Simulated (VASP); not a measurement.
# Hf (Fm-3m) in VASP: a series of runs

Hf is run at these levels: PBEsol; tasks: single point, relaxation of cell and atoms.

All numbers are computed with VASP 6.6.1; they aren't measurements. Logs are shortened: lines on timing, memory, paths and dates and some standing lists are left out, and cuts for length are marked.

### Step 1. The cell of the first run

The structure is cubic, space group Fm-3m (No. 225). The conventional cell has a = 4.418 Å, b = 4.418 Å, c = 4.418 Å, α = 90.00°, β = 90.00°, γ = 90.00°. Hf (site symmetry m-3m) has 12 Hf at 3.12 Å within 4.1 Å.

This isn't the form of Hf at room conditions, which is hcp.

### Step 2. Single point, PBEsol

Contents of INCAR:

```
PREC = Accurate
ENCUT = 500
EDIFF = 1E-6
ISMEAR = 0
SIGMA = 0.1
LREAL = F
LASPH = T
NELM = 120
ALGO = Normal
ISIF = 2
LWAVE = F
LCHARG = T
GGA = PS
LELF = T
LVHAR = T
NBANDS = 11
GGA_COMPAT = F
```

Contents of KPOINTS:

```
Automatic mesh
0
Gamma
  16 16 16
```

Contents of POSCAR:

```
Hf
1.0
    0.0000000000      2.2088246404      2.2088246404
    2.2088246404      0.0000000000      2.2088246404
    2.2088246404      2.2088246404      0.0000000000
Hf
1
Direct
    0.0000000000      0.0000000000      0.0000000000
```

Potentials or basis: VASP PAW PBE potentials, release 64 (Hf_pv).

Launch:

```bash
$ cat potpaw_PBE.64/Hf_pv/POTCAR > POTCAR
$ mpirun -np 1 vasp_std > vasp.out
```

OUTCAR:

```text
PREC = Accurate
   ENCUT = 500
   EDIFF = 1E-6
   ISMEAR = 0
   LREAL = F
   LASPH = T
   NELM = 120
   ISIF = 2
   GGA = PS

 ion  position               nearest neighbor table
   1  0.000  0.000  0.000-

  LATTYP: Found a face centered cubic cell.
 ALAT       =     4.4176492808

  Lattice vectors:

 A1 = (   0.0000000000,   2.2088246404,   2.2088246404)
 A2 = (   2.2088246404,   0.0000000000,   2.2088246404)
 A3 = (   2.2088246404,   2.2088246404,   0.0000000000)

Analysis of symmetry for initial positions (statically):
=====================================================================
 Subroutine PRICEL returns:
 Original cell was already a primitive cell.

 Routine SETGRP: Setting up the symmetry group for a
 face centered cubic supercell.

 Subroutine GETGRP returns: Found 48 space group operations
 (whereof 48 operations were pure point group operations)
 out of a pool of 48 trial point group operations.

The static configuration has the point symmetry O_h .

Analysis of symmetry for dynamics (positions and initial velocities):
=====================================================================
 Subroutine PRICEL returns:
 Original cell was already a primitive cell.

 Routine SETGRP: Setting up the symmetry group for a
 face centered cubic supercell.

 Subroutine GETGRP returns: Found 48 space group operations
 (whereof 48 operations were pure point group operations)
 out of a pool of 48 trial point group operations.

The dynamic configuration has the point symmetry O_h .

 Subroutine INISYM returns: Found 48 space group operations
 (whereof 48 operations are pure point group operations),
 and found     1 'primitive' translations

----------------------------------------------------------------------------------------

                                     Primitive cell

  volume of cell :      21.5533

  direct lattice vectors                    reciprocal lattice vectors
     0.000000000  2.208824640  2.208824640    -0.226364733  0.226364733  0.226364733
     2.208824640  0.000000000  2.208824640     0.226364733 -0.226364733  0.226364733
     2.208824640  2.208824640  0.000000000     0.226364733  0.226364733 -0.226364733

  length of vectors
     3.123749763  3.123749763  3.123749763     0.392075219  0.392075219  0.392075219

  position of ions in fractional coordinates (direct lattice)
     0.000000000  0.000000000  0.000000000

  ion indices of the primitive-cell ions
   primitive index   ion index
                 1           1

----------------------------------------------------------------------------------------

 KPOINTS: Automatic mesh

Automatic generation of k-mesh.
 Grid dimensions read from file:
 generate k-points for:   16   16   16

 Generating k-lattice:

  Cartesian coordinates                     Fractional coordinates (reciprocal lattice)
    -0.014147796  0.014147796  0.014147796     0.062500000  0.000000000  0.000000000
     0.014147796 -0.014147796  0.014147796     0.000000000  0.062500000  0.000000000
     0.014147796  0.014147796 -0.014147796     0.000000000  0.000000000  0.062500000

  Length of vectors
     0.024504701  0.024504701  0.024504701

  Shift w.r.t. Gamma in fractional coordinates (k-lattice)
     0.000000000  0.000000000  0.000000000

 Subroutine IBZKPT returns following result:
 ===========================================

 Found    145 irreducible k-points:

 Following reciprocal coordinates:
            Coordinates               Weight
  0.000000  0.000000  0.000000      1.000000
  0.062500  0.000000  0.000000      8.000000
  0.125000  0.000000  0.000000      8.000000
  0.187500  0.000000  0.000000      8.000000
  0.250000  0.000000  0.000000      8.000000
  0.312500  0.000000  0.000000      8.000000
[... 16 lines left out ...]
 -0.125000  0.062500  0.000000     24.000000
 -0.062500  0.062500  0.000000     12.000000
 [... further k-points ...]
   k-points           NKPTS =    145   k-points in BZ     NKDIM =    145   number of bands    NBANDS=     11
   number of dos      NEDOS =    301   number of ions     NIONS =      1
   total plane-waves  NPLWV =  13824
   dimension x,y,z NGX =    24 NGY =   24 NGZ =   24
   dimension x,y,z NGXF=    48 NGYF=   48 NGZF=   48
   ions per type =               1
   NGX,Y,Z   is equivalent  to a cutoff of  12.77, 12.77, 12.77 a.u.
   NGXF,Y,Z  is equivalent  to a cutoff of  25.55, 25.55, 25.55 a.u.
 SYSTEM =  unknown system
   PREC   = accura    normal or accurate (medium, high low for compatibility)
   ISTART =      0    job   : 0-new  1-cont  2-samecut
   ICHARG =      2    charge: 1-file 2-atom 10-const
   ISPIN  =      1    spin polarized calculation?
   LNONCOLLINEAR =      F non collinear calculations
   LSORBIT =      F    spin-orbit coupling
   LASPH  =      T    aspherical Exc in radial PAW
   ENCUT  =  500.0 eV  36.75 Ry    6.06 a.u.   5.70  5.70  5.70*2*pi/ulx,y,z
   NELM   =    120;   NELMIN=  2; NELMDL= -5     # of ELM steps
   EDIFF  = 0.1E-05   stopping-criterion for ELM
   LREAL  =      F    real-space projection
   EDIFFG = 0.1E-04   stopping-criterion for IOM
   NSW    =      0    number of steps for IOM
   IBRION =     -1    ionic relax: 0-MD 1-quasi-New 2-CG
   NFREE  =      0    steps in history (QN), initial steepest desc. (CG)
   ISIF   =      2    stress and relaxation
   ISYM   =      2    0-nonsym 1-usesym 2-fastsym
   POTIM  = 0.5000    time-step for ionic-motion
   TEBEG  =    0.0;   TEEND  =   0.0 temperature during run
   PSTRESS=    0.0 pullay stress
   NELECT =      10.0000    total number of electrons
   NUPDOWN=      -1.0000    fix difference up-down
   EMIN   =  10.00;   EMAX   =-10.00  energy-range for DOS
   EFERMI =   0.00;   METHOD = LEGACY
   ISMEAR =     0;   SIGMA  =   0.10  broadening in eV -4-tet -1-fermi 0-gaus
   EFERMI_NEDOS =   21; number of points for ismear=-14 and -15
   IALGO  =     38    algorithm
   IMIX   =      4    mixing-type and parameters
     AMIX     =   0.40;   BMIX     =  1.00
     AMIX_MAG =   1.60;   BMIX_MAG =  1.00
  volume/ion in A,a.u.               =      21.55       145.45
  Fermi-wavevector in a.u.,A,eV,Ry     =   1.267370  2.394983 21.854058  1.606228
  Thomas-Fermi vector in A             =   2.400522
   LORBIT       =      0    0 simple, 1 ext, 2 COOP (PROOUT), +10 PAW based schemes
   GGA     = PS    functional components
   LHFCALC =     F    Hartree Fock is set to
   AEXX    =    0.0000 exact exchange contribution
   IVDW    =     0    specifies the selected vdW correction
   LEPSILON=     F    determine dielectric tensor
   LRPA    =     F    only Hartree local field effects (RPA)
 non-spin polarized calculation
 Gauss-broadening in eV      SIGMA  =   0.10
  energy-cutoff  :      500.00
  volume of cell :       21.55
 maximum number of plane-waves:       568
   NGX = 11   NGY = 11   NGZ = 11

 number of electron      10.0000001 magnetization

 Free energy of the ion-electron system (eV)
  ---------------------------------------------------
  ext. energy  EPLUGINS =         0.00000000
  ---------------------------------------------------
  free energy    TOTEN  =       -10.43607860 eV

  energy without entropy =      -10.42723352  energy(sigma->0) =      -10.43165606

 E-fermi :   4.8418     XC(G=0): -11.5644

 val. band max:        4.8317408758   @ k =   0.3125   0.0000   0.0000
 cond. band min:       4.8490619273   @ k =  -0.3125   0.3125   0.0625
 fundamental gap:      0.0173210515
 Fermi energy:         4.8418468204

 k-point     1 :       0.0000    0.0000    0.0000
  band No.  band energies     occupation
      1     -24.9842      2.00000
      2     -24.9842      2.00000
      3     -24.9842      2.00000
      4      -2.5025      2.00000
      5       6.2462      0.00000
      6       6.2462      0.00000
      7       6.2462      0.00000
      8       9.1664      0.00000
      9       9.1664      0.00000
     10      16.3347      0.00000
     11      18.0189      0.00000

 k-point     2 :       0.0625    0.0000    0.0000
  band No.  band energies     occupation
      1     -25.0222      2.00000
      2     -24.9889      2.00000
      3     -24.9889      2.00000
      4      -2.3590      2.00000
      5       6.0992      0.00000
      6       6.3155      0.00000
      7       6.3155      0.00000
      8       9.0880      0.00000
      9       9.0880      0.00000
     10      16.6565      0.00000
     11      18.0183      0.00000

 k-point     3 :       0.1250    0.0000    0.0000
  band No.  band energies     occupation
      1     -25.1289      2.00000
      2     -25.0024      2.00000
      3     -25.0024      2.00000
      4      -1.9448      2.00000
      5       5.7303      0.00000
      6       6.4878      0.00000
      7       6.4878      0.00000
      8       8.9241      0.00000
      9       8.9241      0.00000
     10      17.4467      0.00000
     11      18.0148      0.00000

 k-point     4 :       0.1875    0.0000    0.0000
  band No.  band energies     occupation
      1     -25.2853      2.00000
      2     -25.0225      2.00000
      3     -25.0225      2.00000
      4      -1.3110      2.00000
      5       5.2946      0.00000
      6       6.6394      0.00000
      7       6.6394      0.00000
      8       8.8740      0.00000
      9       8.8740      0.00000
     10      17.3164      0.00000
     11      18.0234      0.00000
[... 239 lines left out ...]
 k-point    22 :      -0.1875    0.0625    0.0000
  band No.  band energies     occupation
      1     -25.3514      2.00000
      2     -25.0651      2.00000
      3     -25.0203      2.00000
      4      -0.9497      2.00000
      5       5.0787      0.00081
      6       6.5949      0.00000
      7       6.7821      0.00000
      8       8.4194      0.00000
      9       9.4055      0.00000
     10      17.2859      0.00000
     11      18.0259      0.00000

 k-point    23 :      -0.1250    0.0625    0.0000
  band No.  band energies     occupation
      1     -25.1919      2.00000
      2     -25.0372      2.00000
      3     -25.0015      2.00000
      4      -1.6347      2.00000
      5       5.4788      0.00000
      6       6.5786      0.00000
      7       6.6330      0.00000
      8       8.4962      0.00000
      9       9.1873      0.00000
     10      17.9253      0.00000
     11      18.0257      0.00000

 k-point    24 :      -0.0625    0.0625    0.0000
  band No.  band energies     occupation
      1     -25.0753      2.00000
      2     -25.0104      2.00000
      3     -24.9905      2.00000
      4      -2.1249      2.00000
      5       5.8676      0.00000
      6       6.4206      0.00000
      7       6.4378      0.00000
      8       8.8020      0.00000
      9       9.1526      0.00000
     10      17.1582      0.00000
     11      18.0168      0.00000

 [... further k-points ...]

------------------------ aborting loop because EDIFF is reached ----------------------------------------

  FORCE on cell =-STRESS in cart. coord.  units (eV):
  Direction    XX          YY          ZZ          XY          YZ          ZX
  --------------------------------------------------------------------------------------
  -------------------------------------------------------------------------------------
  Total       -0.0560848     -0.0560848     -0.0560848      0.0000000     -0.0000000     -0.0000000
  in kB       -4.1690995     -4.1690995     -4.1690995      0.0000000     -0.0000000     -0.0000000
  external PRESSURE =      -4.1690995 kB  Pullay stress =       0.0000000 kB

 VOLUME and BASIS-vectors are now :
 -----------------------------------------------------------------------------
  energy-cutoff  :      500.00
  volume of cell :       21.55
      direct lattice vectors                 reciprocal lattice vectors
     0.000000000  2.208824640  2.208824640    -0.226364733  0.226364733  0.226364733
     2.208824640  0.000000000  2.208824640     0.226364733 -0.226364733  0.226364733
     2.208824640  2.208824640  0.000000000     0.226364733  0.226364733 -0.226364733

 POSITION                                       TOTAL-FORCE (eV/Angst)
 -----------------------------------------------------------------------------------
      0.00000      0.00000      0.00000         0.000000      0.000000      0.000000
 -----------------------------------------------------------------------------------
    total drift:                               -0.000000     -0.000000     -0.000000

  FREE ENERGIE OF THE ION-ELECTRON SYSTEM (eV)
  ---------------------------------------------------
  free  energy   TOTEN  =       -10.4360786024 eV

  energy  without entropy=      -10.4272335234  energy(sigma->0) =      -10.43165606
```

Run time: 22 s. Hardware: 1 thread of Intel Xeon 8259CL, shared host; peak memory 0.16 GiB.

Results:

```yaml
Free_energy: -10.4361 eV
Pressure: -0.4 GPa
Band_gap_on_the_k_mesh: zero (bands 5 and 6 overlap by 1.80 eV)
```

Levels at points of the mesh, in eV from the Fermi level:
```tsv
k point	band 1	band 2	band 3	band 4	band 5	band 6	band 7	band 8	band 9	band 10
(0.00, 0.00, 0.00)	-29.83	-29.83	-29.83	-7.34	1.40	1.40	1.40	4.32	4.32	11.49
(0.50, 0.00, 0.00)	-30.75	-29.95	-29.95	-3.75	0.73	1.16	1.16	6.57	6.57	9.84
(0.50, 0.50, 0.00)	-30.69	-30.16	-30.16	-3.42	-2.27	2.75	6.57	7.24	7.24	10.22
```

Caveat: the PAW data sets were made with another functional, which shifts forces and pressure a little; spin-orbit coupling is left out, which moves the levels of the heavy elements.

### Step 3. Relaxation of cell and atoms, PBEsol

This run uses another cell than the first one, of 22.34 Å³/atom.

Contents of INCAR:

```
PREC = Accurate
ENCUT = 500
EDIFF = 1E-7
ISMEAR = 0
SIGMA = 0.1
LREAL = False
LASPH = True
NELM = 120
ALGO = Normal
ISIF = 3
LWAVE = False
LCHARG = False
GGA = PS
IBRION = 2
NSW = 100
EDIFFG = -0.002
GGA_COMPAT = False
NELMIN = 4
```

KPOINTS is that of step 2.

Contents of POSCAR:

```
Hf
1.0
    0.0000000000      2.2352673600      2.2352673600
    2.2352673600      0.0000000000      2.2352673600
    2.2352673600      2.2352673600      0.0000000000
Hf
1
Direct
    0.0000000000      0.0000000000      0.0000000000
```

Potentials or basis: VASP PAW PBE potentials, release 64 (Hf_pv).

Launch:

```bash
$ cat potpaw_PBE.64/Hf_pv/POTCAR > POTCAR
$ mpirun -np 1 vasp_std > vasp.out
```

OUTCAR:

```text
PREC = Accurate
   ENCUT = 500
   EDIFF = 1E-7
   ISMEAR = 0
   LREAL = False
   LASPH = True
   NELM = 120
   ISIF = 3
   GGA = PS
   IBRION = 2
   NSW = 100
   EDIFFG = -0.002
   NELMIN = 4

 ion  position               nearest neighbor table
   1  0.000  0.000  0.000-

  LATTYP: Found a face centered cubic cell.
 ALAT       =     4.4705347200

  Lattice vectors:

 A1 = (   0.0000000000,   2.2352673600,   2.2352673600)
 A2 = (   2.2352673600,   0.0000000000,   2.2352673600)
 A3 = (   2.2352673600,   2.2352673600,   0.0000000000)

Analysis of symmetry for initial positions (statically):
=====================================================================
 Subroutine PRICEL returns:
 Original cell was already a primitive cell.

 Routine SETGRP: Setting up the symmetry group for a
 face centered cubic supercell.

 Subroutine GETGRP returns: Found 48 space group operations
 (whereof 48 operations were pure point group operations)
 out of a pool of 48 trial point group operations.

The static configuration has the point symmetry O_h .

Analysis of symmetry for dynamics (positions and initial velocities):
=====================================================================
 Subroutine PRICEL returns:
 Original cell was already a primitive cell.

[... 329 lines left out ...]
--------------------------------------- Ionic step        6  -------------------------------------------

 number of electron      10.0000001 magnetization

 Free energy of the ion-electron system (eV)
  ---------------------------------------------------
  ext. energy  EPLUGINS =         0.00000000
  ---------------------------------------------------
  free energy    TOTEN  =       -10.43633623 eV

  energy without entropy =      -10.42756391  energy(sigma->0) =      -10.43195007

 E-fermi :   4.8689     XC(G=0): -11.5820

 val. band max:        4.8596612967   @ k =   0.3125   0.0000   0.0000
 cond. band min:       4.8774268835   @ k =  -0.3125   0.3125   0.0625
 fundamental gap:      0.0177655868
 Fermi energy:         4.8688884759

 k-point     1 :       0.0000    0.0000    0.0000
  band No.  band energies     occupation
      1     -24.9434      2.00000
      2     -24.9434      2.00000
      3     -24.9434      2.00000
      4      -2.4886      2.00000
      5       6.2742      0.00000
      6       6.2742      0.00000
      7       6.2742      0.00000
      8       9.2088      0.00000
      9       9.2088      0.00000
[... 265 lines left out ...]
 k-point    24 :      -0.0625    0.0625    0.0000
  band No.  band energies     occupation
      1     -25.0357      2.00000
      2     -24.9700      2.00000
      3     -24.9498      2.00000
      4      -2.1093      2.00000
      5       5.8938      0.00000
      6       6.4494      0.00000
      7       6.4669      0.00000
      8       8.8419      0.00000
      9       9.1946      0.00000

 [... further k-points ...]

------------------------ aborting loop because EDIFF is reached ----------------------------------------

  FORCE on cell =-STRESS in cart. coord.  units (eV):
  Direction    XX          YY          ZZ          XY          YZ          ZX
  --------------------------------------------------------------------------------------
  -------------------------------------------------------------------------------------
  Total       -0.0000317     -0.0000317     -0.0000317      0.0000000      0.0000000     -0.0000000
  in kB       -0.0023656     -0.0023656     -0.0023656      0.0000000      0.0000000     -0.0000000
  external PRESSURE =      -0.0023656 kB  Pullay stress =       0.0000000 kB
[... 16 lines left out ...]
  FREE ENERGIE OF THE ION-ELECTRON SYSTEM (eV)
  ---------------------------------------------------
  free  energy   TOTEN  =       -10.4363362308 eV

  energy  without entropy=      -10.4275639108  energy(sigma->0) =      -10.43195007

 reached required accuracy - stopping structural energy minimisation
```

OSZICAR:

```text
N       E                     dE             d eps       ncg     rms          rms(c)
DAV:   1     0.521708585945E+01    0.52171E+01   -0.58620E+03  2626   0.996E+02
DAV:   2    -0.105267231156E+02   -0.15744E+02   -0.15366E+02  3818   0.127E+02
[... 44 lines left out ...]
   5 F= -.10436335E+02 E0= -.10431945E+02  d E =-.503955E-06
       N       E                     dE             d eps       ncg     rms          rms(c)
DAV:   1    -0.104363435538E+02   -0.84706E-05   -0.18785E-04  2612   0.127E-01    0.231E-02
DAV:   2    -0.104363378427E+02    0.57110E-05   -0.73696E-06  2619   0.263E-02    0.914E-03
DAV:   3    -0.104363361961E+02    0.16467E-05   -0.53563E-06  2750   0.197E-02    0.553E-03
DAV:   4    -0.104363362308E+02   -0.34743E-07   -0.38220E-08  1555   0.223E-03
   6 F= -.10436336E+02 E0= -.10431950E+02  d E =-.166048E-05
```

CONTCAR:

```text
Hf
   1.00000000000000
     0.0000000000000000    2.2060343587938527    2.2060343587938527
     2.2060343587938527    0.0000000000000000    2.2060343587938527
     2.2060343587938527    2.2060343587938527   -0.0000000000000000
  Hf
     1
Direct
     1.0000000000000000    1.0000000000000000    0.0000000000000000

  0.00000000E+00  0.00000000E+00  0.00000000E+00
```

It took 66 s on 1 thread of Intel Xeon 8259CL, shared host; peak memory 0.17 GiB.

What came out:

```yaml
Free_energy: -10.4363 eV
Relaxed_volume: 21.47 Å³/atom
Relaxed_cell: a = 3.120 Å, b = 3.120 Å, c = 3.120 Å, α = 60.00°, β = 60.00°, γ = 60.00°
Space_group_after_relaxing_to_0.1_Å: Fm-3m (No. 225)
Energy_gained_by_relaxing: 11.2 meV/atom
Ionic_steps: 6
Pressure_after_relaxing: 0.0 GPa
Band_gap_on_the_k_mesh: zero (bands 5 and 6 overlap by 1.80 eV)
```

The path:
```tsv
step	energy change (eV)	largest force (eV/Å)	pressure (GPa)	volume (Å³)
1	0.0000	0.0000	-4.01	22.34
2	0.0024	0.0000	5.02	20.58
3	-0.0112	0.0000	-0.03	21.48
4	-0.0112	0.0000	0.05	21.46
5	-0.0112	0.0000	-0.04	21.48
6	-0.0112	0.0000	0.00	21.47
```

Final structure:
```cif
data_structure
_symmetry_space_group_name_H-M 'P 1'
_symmetry_Int_Tables_number 1
_cell_length_a 3.1198
_cell_length_b 3.1198
_cell_length_c 3.1198
_cell_angle_alpha 60.000
_cell_angle_beta 60.000
_cell_angle_gamma 60.000
_cell_volume 21.47
loop_
_atom_site_label
_atom_site_type_symbol
_atom_site_fract_x
_atom_site_fract_y
_atom_site_fract_z
_atom_site_occupancy
Hf1 Hf 0.00000 0.00000 0.00000 1
```

Caveat: the PAW data sets were made with another functional, which shifts forces and pressure a little; spin-orbit coupling is left out, which moves the levels of the heavy elements.
